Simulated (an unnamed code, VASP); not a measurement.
Two plane-wave programs on In4Sb3As

The input INCAR:

```
ALGO = Normal ; EDIFF = 1E-6
EDIFFG = -0.04 ; ENCUT = 600
GGA = PE ; IBRION = 2
ISIF = 3 ; ISMEAR = 0
LASPH = True ; LCHARG = False
LREAL = False ; LWAVE = False
NELM = 60 ; NSW = 90
PREC = Accurate ; SIGMA = 0.1
```

Contents of KPOINTS:

```
k-points
0
Gamma
  4 4 4
```

File POSCAR:

```
In4Sb3As
1.0
    6.0017366400      0.0000000000      0.0000000000
    0.0000000000      6.0017366400      0.0000000000
    0.0000000000      0.0000000000      6.0017366400
In Sb As
4 3 1
Direct
    0.2500000000      0.7500000000      0.2500000000
    0.2500000000      0.2500000000      0.7500000000
    0.7500000000      0.7500000000      0.7500000000
    0.7500000000      0.2500000000      0.2500000000
    0.0000000000      0.5000000000      0.5000000000
    0.5000000000      0.5000000000      0.0000000000
    0.5000000000      0.0000000000      0.5000000000
    0.0000000000      0.0000000000      0.0000000000
```

Input for the unnamed code:

```yaml
crystal:
  lattice:
    - [6.00173664, 0.0, 0.0]
    - [0.0, 6.00173664, 0.0]
    - [0.0, 0.0, 6.00173664]
  atoms:
    - { symbol: In, position: [0.25, 0.75, 0.25] }
    - { symbol: In, position: [0.25, 0.25, 0.75] }
    - { symbol: In, position: [0.75, 0.75, 0.75] }
    - { symbol: In, position: [0.75, 0.25, 0.25] }
    - { symbol: Sb, position: [0.0, 0.5, 0.5] }
    - { symbol: Sb, position: [0.5, 0.5, 0.0] }
    - { symbol: Sb, position: [0.5, 0.0, 0.5] }
    - { symbol: As, position: [0.0, 0.0, 0.0] }
basis:
  ecutwfc: 420
kpoints:
  mp_grid: { grid: [4, 4, 4] }
hamiltonian:
  xc: pbe
scf:
  occupations: { method: gaussian, width: 0.1 }
  lower_state_search: "off"
output:
  forces: true
  stress: true
  eigenvalues: true
relax:
  adjacent_minimum: "off"
  f_tol: 0.04
  max_steps: 70
  cell: { stress_tol: 0.4 }
```

Alike in both runs: task relaxation of cell and atoms; functional PBE; k mesh 4 × 4 × 4; occupations gaussian, width 0.1 eV; no spin polarisation.

|  | VASP | unnamed code |
| --- | --- | --- |
| version | VASP 6.6.1 | unnamed code |
| potentials or method | VASP PAW PBE potentials, release 64 (In_d, Sb, As), cutoff 600 eV | scalar-relativistic, plane waves, PAW |
| valence electrons in the cell | 72 | 112 |

|  | VASP | unnamed code | unnamed code less VASP |
| --- | --- | --- | --- |
| gap on the k mesh at the Fermi level, each at its own relaxed structure (eV) | none | none | - |
| relaxed volume (Å³/atom) | 34.82 | 34.51 | -0.306 |
| relaxed length of the cell vector where the two differ most in proportion (Å) | 6.531 | 6.512 | -0.0192 |

A gap of «none» marks a metal or a gap that the smearing closes. VASP's potentials hold 72 valence electrons a cell and the unnamed code's 112, so a difference there can come from the potentials and not from the codes.

Neither program's run includes spin-orbit coupling. Noted on VASP's run: the volume moved by over 15 %.

Run times:

- unnamed code: 82 s of wall time on 1 thread of an Arm Neoverse V2, started by `dft run input.yaml --threads 1 --pin off --max-ram 2560MiB --backend cpu --events-out ev --progress --plain --runs-dir out`.

Each run was timed once on a shared host, so it is rough. The unnamed code's time covers its whole relaxation, of 5 steps. The unnamed code was a development build.
